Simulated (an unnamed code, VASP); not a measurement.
## One calculation of AlN, two programs

The input INCAR:

```
PREC = Accurate ; ENCUT = 520
EDIFF = 1E-6 ; ISMEAR = 0
SIGMA = 0.05 ; LREAL = False
LASPH = True ; NELM = 60
ALGO = Normal ; ISIF = 2
LWAVE = False ; LCHARG = False
NBANDS = 26
```

File KPOINTS:

```
Automatic mesh
0
Gamma
  8 6 4
```

File POSCAR:

```
AlN
1.0
   -1.6378403119      2.8368226349      0.0000000000
    0.0000000000      0.0000000000      4.1006264518
    4.9135209358      2.8368226349      0.0000000000
Al N
4 4
Direct
    0.5415673766      0.7500000000      0.2562319155
    1.0000000000      0.7500000000      0.6666666667
    0.0000000000      0.2500000000      0.3333333333
    0.5000000000      0.2500000000      0.8333333333
    0.5000000000      0.2500000000      0.1666666667
    1.0000000000      0.2500000000      0.6666666667
    0.0000000000      0.7500000000      0.3333333333
    0.5000000000      0.7500000000      0.8333333333
```

Input for the unnamed code:

```yaml
crystal:
  lattice:
    - [-1.6378403119, 2.8368226349, 0.0]
    - [0.0, 0.0, 4.1006264518]
    - [4.9135209358, 2.8368226349, 0.0]
  atoms:
    - { symbol: Al, position: [0.5415673766, 0.75, 0.2562319155] }
    - { symbol: Al, position: [1.0, 0.75, 0.6666666667] }
    - { symbol: Al, position: [0.0, 0.25, 0.3333333333] }
    - { symbol: Al, position: [0.5, 0.25, 0.8333333333] }
    - { symbol: "N", position: [0.5, 0.25, 0.1666666667] }
    - { symbol: "N", position: [1.0, 0.25, 0.6666666667] }
    - { symbol: "N", position: [0.0, 0.75, 0.3333333333] }
    - { symbol: "N", position: [0.5, 0.75, 0.8333333333] }
basis:
  ecutwfc: 420
kpoints:
  mp_grid: { grid: [8, 6, 4] }
hamiltonian:
  xc: lda
  pseudopotentials: { kind: paw, paw: { folder: soft_1 } }
scf:
  occupations: { method: gaussian, width: 0.05 }
output:
  forces: true
  stress: true
  eigenvalues: true
  write_density: true
  write_potential: true
  elf: true
  volumetric_format: npy
```

Alike in both runs: task single point; functional LDA; k mesh 8 × 6 × 4; occupations gaussian, width 0.05 eV; no spin polarisation.

|  | VASP | unnamed code |
| --- | --- | --- |
| version | VASP 6.6.1 | unnamed code |
| potentials or method | VASP PAW LDA potentials, release 64 (Al, N), cutoff 520 eV | scalar-relativistic, plane waves, PAW |
| valence electrons in the cell | 32 | 32 |

|  | VASP | unnamed code | unnamed code less VASP |
| --- | --- | --- | --- |
| gap on the k mesh at the Fermi level (eV) | 2.62 | 2.62 | -0.002 |
| least direct gap on the mesh (eV) | 2.62 | 2.62 | -0.002 |
| pressure (GPa) | 10.3 | 9.4 | -0.88 |
| traceless stress, the component that is largest in VASP (GPa) | 18.86 | 18.30 | -0.555 |
| rms of the force components (eV/Å) | 2.848 | 2.803 | -0.0452 |

LDA's correlation is that of Perdew and Zunger in VASP and of Perdew and Wang (1992) in the unnamed code. Atom by atom the forces differ by 0.049 eV/Å (rms over components).

Run times:

|  | unnamed code | VASP |
| --- | --- | --- |
| wall time | 15 s | not given |
| run on | 2 threads | 1 core |
| processor | Arm Neoverse N1 | Intel Xeon 6975P-C (Granite Rapids) |
| launch command | `dft run input.yaml --threads 2 --pin off --max-ram 4096MiB --backend cpu --events-out ev --progress --plain --runs-dir out` | `mpirun -np 1 vasp_std > vasp.out` |

Each run was timed once on a shared host, so it is rough. A run may also have computed things that aren't shown. The unnamed code was a development build.
